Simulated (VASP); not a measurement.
# Be: single point with LDA

Crystal: Be.

```xyz
2
Lattice="2.2282 0.0000 0.0000 -1.1141 1.9296 0.0000 0.0000 0.0000 3.5116" Properties=species:S:1:pos:R:3 pbc="T T T"
Be    0.0000    1.2864    0.8779
Be    1.1141    0.6432    2.6337
```

```yaml
Program: VASP 6.6.1
Task: single point
Functional: LDA
Potentials_or_basis: VASP PAW LDA potentials, release 64 (Be)
Cutoff: 600 eV
k_mesh: 24 × 24 × 13
Occupations: gaussian, width 0.05 eV
Spin: no spin polarisation
Dipole_correction: no
Further_INCAR_settings: ALGO = Normal; EDIFF = 1e-06; NBANDS = 9
```

```json
{
 "Pressure": "0.5 GPa",
 "Band gap on the k mesh": "zero (bands 2 and 3 overlap by 2.10 eV)"
}
```

Levels at points of the mesh, in eV from the Fermi level:
| k point | band 1 | band 2 | band 3 | band 4 | band 5 |
| --- | --- | --- | --- | --- | --- |
| (0.00, 0.00, 0.00) | -11.40 | -4.57 | 1.42 | 16.38 | 16.38 |
| (0.50, 0.00, 0.00) | -5.10 | -3.07 | 3.73 | 6.72 | 7.11 |

Run time: 43 s on 1 thread of Intel Xeon 8481C, with other jobs on the host, peak memory 0.17 GiB.
